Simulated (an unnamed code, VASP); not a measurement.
## SnSe: VASP beside the unnamed code

Contents of INCAR:

```
ALGO = Normal ; EDIFF = 1E-6
EDIFFG = -0.04 ; ENCUT = 600
GGA = PE ; IBRION = 2
ISIF = 3 ; ISMEAR = 0
IVDW = 12 ; LASPH = T
LCHARG = F ; LREAL = F
LWAVE = F ; NELM = 100
NSW = 90 ; PREC = Accurate
SIGMA = 0.1
```

File KPOINTS:

```
k-points
0
Gamma
  6 6 2
```

POSCAR

```
SnSe
1.0
    3.9541977200      0.0000000000      0.0000000000
   -1.9770988600      3.4244356700      0.0000000000
    0.0000000000      0.0000000000      8.4413209700
Sn Se
2 2
Direct
    0.0000000000      0.0000000000      0.1639161200
    0.0000000000      0.0000000000      0.8360838800
    0.3333333300      0.6666666700      0.3134178300
    0.3333333300      0.6666666700      0.6865821700
```

Input for the unnamed code:

```yaml
crystal:
  lattice:
    - [3.95419772, 0.0, 0.0]
    - [-1.97709886, 3.42443567, 0.0]
    - [0.0, 0.0, 8.44132097]
  atoms:
    - { symbol: Sn, position: [0.0, 0.0, 0.16391612] }
    - { symbol: Sn, position: [0.0, 0.0, 0.83608388] }
    - { symbol: Se, position: [0.33333333, 0.66666667, 0.31341783] }
    - { symbol: Se, position: [0.33333333, 0.66666667, 0.68658217] }
basis:
  ecutwfc: 420
kpoints:
  mp_grid: { grid: [6, 6, 2] }
hamiltonian:
  xc: pbe
  dispersion: d3bj
scf:
  occupations: { method: gaussian, width: 0.1 }
  lower_state_search: "off"
output:
  forces: true
  stress: true
  eigenvalues: true
relax:
  adjacent_minimum: "off"
  f_tol: 0.04
  max_steps: 70
  cell: { stress_tol: 0.4 }
```

Alike in both runs: task relaxation of cell and atoms; functional PBE; dispersion D3(BJ); k mesh 6 × 6 × 2; occupations gaussian, width 0.1 eV; no spin polarisation.

|  | VASP | unnamed code |
| --- | --- | --- |
| version | VASP 6.6.1 | unnamed code |
| potentials or method | VASP PAW PBE potentials, release 64 (Sn_d, Se), cutoff 600 eV | scalar-relativistic, plane waves, PAW |
| valence electrons in the cell | 40 | 60 |

```tsv
	VASP	unnamed code	unnamed code less VASP
gap on the k mesh at the Fermi level, each at its own relaxed structure (eV)	0.88	0.89	+0.007
relaxed volume (Å³/atom)	36.85	36.80	-0.059
relaxed cell length with the largest relative difference (Å)	11.021	11.009	-0.0113
```

VASP's potentials hold 40 valence electrons a cell and the unnamed code's 60, so a difference there can come from the potentials and not from the codes.

Noted on VASP's run: the volume moved by over 15 %.

Cost of the runs:

|  | VASP | unnamed code |
| --- | --- | --- |
| wall time | not given | 150 s |
| run on | 1 core | 1 thread |
| processor | Intel Xeon 6975P-C (Granite Rapids) | Intel Xeon at 2.5 GHz (Skylake/Cascade Lake) |
| launch command | `mpirun -np 1 vasp_std > vasp.out` | `dft run input.yaml --threads 1 --pin off --max-ram 2560MiB --backend cpu --events-out ev --progress --plain --runs-dir out` |

Each run was timed once on a shared host, so it is rough. The unnamed code's time covers its whole relaxation, of 14 steps. The unnamed code was a development build.
